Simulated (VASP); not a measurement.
# SrLaMg6 in VASP: further runs, part 2 of 2

VASP 6.6.1. Earlier steps stand in the parts before.

## 3. Single point, PBE (atoms moved at random)

Contents of INCAR:

```
ALGO = Fast
EDIFF = 1E-6
ENCUT = 520
GGA = PE
ISIF = 2
ISMEAR = -1
LASPH = T
LCHARG = F
LREAL = F
LWAVE = F
NBANDS = 26
NELM = 60
PREC = Accurate
SIGMA = 0.05
```

Contents of KPOINTS:

```
k-points
0
Gamma
  5 5 5
```

Contents of POSCAR:

```
SrLaMg6
1.0
    5.3928260000      0.0000000000      0.0000000000
    0.0000000000      3.7249795000      5.8002575000
    0.0000000000     -3.7249795000      5.8002575000
La Sr Mg
1 1 6
Direct
    0.5130570000      0.8463590000      0.8479200000
    0.5084680000      0.3389040000      0.3288250000
   -0.0036060000      0.1494010000      0.1450030000
    0.0045220000      0.6597860000      0.6576010000
    0.0029680000      0.6789370000      0.1723420000
   -0.0058830000      0.1588630000      0.6781720000
    0.5032780000      0.8234240000      0.3378220000
    0.5072420000      0.3303330000      0.8344340000
```

Potentials or basis: VASP PAW PBE potentials, release 64 (La, Sr_sv, Mg).

Started as:

```sh
> cat potpaw_PBE.64/La/POTCAR potpaw_PBE.64/Sr_sv/POTCAR potpaw_PBE.64/Mg/POTCAR > POTCAR
> mpirun -np 1 vasp_std > vasp.out
```

OUTCAR:

```text
EDIFF = 1E-6
   ENCUT = 520
   GGA = PE
   ISIF = 2
   ISMEAR = -1
   LASPH = T
   LREAL = F
   NELM = 60
   PREC = Accurate

 ion  position               nearest neighbor table
   1  0.513  0.846  0.848-   6 3.26   8 3.30   7 3.31   5 3.34   6 3.43   5 3.43   4 3.44   4 3.51
                             7 3.59   8 3.60   2 3.68   2 3.77
   2  0.508  0.339  0.329-   7 3.37   3 3.41   5 3.42   6 3.42   8 3.43   8 3.46   5 3.46   3 3.51
                             7 3.53   6 3.54   1 3.68   1 3.77
   3  0.996  0.149  0.145-   5 3.17   6 3.19   8 3.30   7 3.38   8 3.39   2 3.41   7 3.44   2 3.51

   4  0.005  0.660  0.658-   5 3.29   7 3.36   7 3.37   8 3.40   6 3.40   8 3.42   1 3.44   6 3.50
                             1 3.51   5 3.61
   5  0.003  0.679  0.172-   3 3.17   7 3.24   7 3.24   4 3.29   1 3.34   2 3.42   1 3.43   2 3.46
                             4 3.61   6 3.63
   6  0.994  0.159  0.678-   3 3.19   8 3.24   1 3.26   8 3.36   4 3.40   2 3.42   1 3.43   4 3.50
                             2 3.54   5 3.63
   7  0.503  0.823  0.338-   5 3.24   5 3.24   1 3.31   4 3.36   2 3.37   4 3.37   3 3.38   3 3.44
                             2 3.53   1 3.59
   8  0.507  0.330  0.834-   6 3.24   3 3.30   1 3.30   6 3.36   3 3.39   4 3.40   4 3.42   2 3.43
                             2 3.46   1 3.60

  LATTYP: Found a base centered orthorhombic cell.
 ALAT       =     7.4499590000
 B/A-ratio  =     1.5571246768
 C/A-ratio  =     0.7238732455

  Lattice vectors:

 A1 = (   0.0000000000,   3.7249795000,  -5.8002575000)
 A2 = (   0.0000000000,   3.7249795000,   5.8002575000)
 A3 = (   5.3928260000,   0.0000000000,   0.0000000000)

Analysis of symmetry for initial positions (statically):
=====================================================================
 Subroutine PRICEL returns:
 Original cell was already a primitive cell.

 Routine SETGRP: Setting up the symmetry group for a
 base centered orthorhombic supercell.

[... 153 lines left out ...]
  Thomas-Fermi vector in A             =   1.969733
   LORBIT       =      0    0 simple, 1 ext, 2 COOP (PROOUT), +10 PAW based schemes
   GGA     = PE    functional components
   LHFCALC =     F    Hartree Fock is set to
   AEXX    =    0.0000 exact exchange contribution
   IVDW    =     0    specifies the selected vdW correction
   LEPSILON=     F    determine dielectric tensor
   LRPA    =     F    only Hartree local field effects (RPA)
 non-spin polarized calculation
 RMM-DIIS sequential band-by-band and
  energy-cutoff  :      520.00
  volume of cell :      233.03
 maximum number of plane-waves:      6293
   NGX = 21   NGY = 25   NGZ = 25

 number of electron      32.9999999 magnetization

 Free energy of the ion-electron system (eV)
  ---------------------------------------------------
  ext. energy  EPLUGINS =         0.00000000
  ---------------------------------------------------
  free energy    TOTEN  =       -15.09072508 eV

  energy without entropy =      -15.04195592  energy(sigma->0) =      -15.06634050

 E-fermi :   2.9244     XC(G=0):  -8.3793

 val. band max:        2.9201243191   @ k =   0.2000  -0.2000   0.2000
 cond. band min:       2.9245648805   @ k =   0.2000   0.2000  -0.2000
 fundamental gap:      0.0044405614
 Fermi energy:         2.9244247322

 k-point     1 :       0.0000    0.0000    0.0000
  band No.  band energies     occupation
      1     -32.6301      2.00000
      2     -29.9726      2.00000
      3     -14.7738      2.00000
      4     -14.7143      2.00000
      5     -14.7017      2.00000
      6     -13.7087      2.00000
[... 685 lines left out ...]
     25       4.6606      0.00000
     26       4.7922      0.00000

 [... further k-points ...]

------------------------ aborting loop because EDIFF is reached ----------------------------------------

  FORCE on cell =-STRESS in cart. coord.  units (eV):
  Direction    XX          YY          ZZ          XY          YZ          ZX
  --------------------------------------------------------------------------------------
  -------------------------------------------------------------------------------------
  Total        0.0844169      0.0515547      0.0361937      0.0818692      0.1408529      0.0107094
  in kB        0.5803934      0.3544552      0.2488431      0.5628773      0.9684091      0.0736303
  external PRESSURE =       0.3945639 kB  Pullay stress =       0.0000000 kB

 VOLUME and BASIS-vectors are now :
 -----------------------------------------------------------------------------
  energy-cutoff  :      520.00
  volume of cell :      233.03
      direct lattice vectors                 reciprocal lattice vectors
     5.392826000  0.000000000  0.000000000     0.185431534  0.000000000  0.000000000
     0.000000000  3.724979500  5.800257500     0.000000000  0.134228927  0.086203069
     0.000000000 -3.724979500  5.800257500     0.000000000 -0.134228927  0.086203069

 POSITION                                       TOTAL-FORCE (eV/Angst)
 -----------------------------------------------------------------------------------
      2.76683     -0.00581      9.82725        -0.302876     -0.059209     -0.083833
      2.74208      0.03754      3.87300        -0.204233     -0.199871      0.117575
      5.37338      0.01638      1.70762         0.112037     -0.003781     -0.216990
      0.02439      0.00814      7.64118         0.049412     -0.053367     -0.071278
      0.01601      1.88706      4.93764         0.110344      0.056865     -0.065328
      5.36110     -1.93442      4.85502         0.287011      0.081824      0.027096
      2.71409      1.80886      6.73553         0.008205     -0.069317      0.234688
      2.73547     -1.87777      6.75595        -0.059900      0.246856      0.058069
 -----------------------------------------------------------------------------------
    total drift:                                0.002257      0.000409      0.005801

  FREE ENERGIE OF THE ION-ELECTRON SYSTEM (eV)
  ---------------------------------------------------
  free  energy   TOTEN  =       -15.0907250831 eV

  energy  without entropy=      -15.0419559183  energy(sigma->0) =      -15.06634050
```

It took 19 min on 1 thread of Intel Xeon Platinum 8488C (Sapphire Rapids), shared host; peak memory 0.68 GiB.

Results:

* Free energy: -15.0907 eV
* Pressure: 0.0 GPa
* Largest force: 0.320 eV/Å
* Band gap on the k mesh: zero (an odd number of electrons rules out a gap without spin polarisation)

Forces on the atoms (eV/Å):
```
La  -0.303 -0.059 -0.084
Sr  -0.204 -0.200  0.118
Mg   0.112 -0.004 -0.217
Mg   0.049 -0.053 -0.071
Mg   0.110  0.057 -0.065
Mg   0.287  0.082  0.027
Mg   0.008 -0.069  0.235
Mg  -0.060  0.247  0.058
```

Levels at points of the mesh, in eV from the Fermi level:
```tsv
k point	band 13	band 14	band 15	band 16	band 17	band 18	band 19	band 20	band 21	band 22
(0.00, 0.00, 0.00)	-1.46	-1.01	-0.81	-0.46	-0.42	-0.07	0.58	1.46	1.57	1.59
```

Caveat: the cell differs from its parent crystal (atoms moved at random); spin-orbit coupling is left out, which moves the levels of the heavy elements.
